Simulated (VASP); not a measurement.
Write the native input for VASP 6.6.1 that does the following.

```
Task                   : single point
Functional             : LDA
Potentials or basis    : VASP PAW LDA potentials, release 64 (S)
Cutoff                 : 520 eV
k mesh                 : 4 × 4 × 4
Occupations            : gaussian, width 0.05 eV
Spin                   : no spin polarisation
Dipole correction      : no
Further INCAR settings : LREAL = Auto; ALGO = Normal; EDIFF = 1e-06; NBANDS = 118
```

The structure of S lies in POSCAR:

```
S
1.0
    0.0000000000      6.1236731341     11.7640810589
    4.9843033569      0.0000000000     11.7640810589
    4.9843033569      6.1236731341      0.0000000000
S
32
Direct
    0.0776370965      0.2809628267      0.2582555381
    0.3831445387      0.2582555381      0.2809628267
    0.2582555381      0.3831445387      0.0776370965
    0.2809628267      0.0776370965      0.3831445387
    0.1723629035      0.9690371733      0.9917444619
    0.8668554613      0.9917444619      0.9690371733
    0.9917444619      0.8668554613      0.1723629035
    0.9690371733      0.1723629035      0.8668554613
    0.3136706473      0.4382728511      0.4109034650
    0.8371530366      0.4109034650      0.4382728511
    0.4109034650      0.8371530366      0.3136706473
    0.4382728511      0.3136706473      0.8371530366
    0.9363293527      0.8117271489      0.8390965350
    0.4128469634      0.8390965350      0.8117271489
    0.8390965350      0.4128469634      0.9363293527
    0.8117271489      0.9363293527      0.4128469634
    0.5218330066      0.3812549000      0.3062269349
    0.7906851584      0.3062269349      0.3812549000
    0.3062269349      0.7906851584      0.5218330066
    0.3812549000      0.5218330066      0.7906851584
    0.7281669934      0.8687451000      0.9437730651
    0.4593148416      0.9437730651      0.8687451000
    0.9437730651      0.4593148416      0.7281669934
    0.8687451000      0.7281669934      0.4593148416
    0.4510553604      0.5645737685      0.1214373997
    0.8629334714      0.1214373997      0.5645737685
    0.1214373997      0.8629334714      0.4510553604
    0.5645737685      0.4510553604      0.8629334714
    0.7989446396      0.6854262315      0.1285626003
    0.3870665286      0.1285626003      0.6854262315
    0.1285626003      0.3870665286      0.7989446396
    0.6854262315      0.7989446396      0.3870665286
```

The input as run:

INCAR

```
PREC     = Accurate       # precision mode
ENCUT    = 520            # plane-wave cutoff, eV
EDIFF    = 1E-6           # SCF threshold, eV
ISMEAR   = 0              # smearing method
SIGMA    = 0.05           # smearing width, eV
LREAL    = Auto         
LASPH    = T              # aspherical terms in the spheres
NELM     = 60             # most SCF steps
ALGO     = Normal         # electronic algorithm
ISIF     = 2              # what is computed and relaxed
LWAVE    = F              # write WAVECAR
LCHARG   = T              # write CHGCAR
LELF     = T              # ELF
LVHAR    = T            
NBANDS   = 118            # bands
LUSENCCL = F
```

KPOINTS

```
regular mesh
0
Gamma
  4 4 4
```

Potentials or basis: VASP PAW LDA potentials, release 64 (S).

Command:

```sh
$ cat potpaw_LDA.64/S/POTCAR > POTCAR
$ mpirun -np 1 vasp_std > vasp.out
```

It gave:

| Quantity | Value |
| --- | --- |
| Pressure | -0.5 GPa |
| Largest force | 0.125 eV/Å |
| Band gap on the k mesh | 1.64 eV (least direct gap 1.86 eV) |

Run time: 3.3 min on 1 × NVIDIA H100 80GB with 1 thread of AMD EPYC 7R13 Processor (Zen 3), on a shared host, peak memory 2.3 GiB.
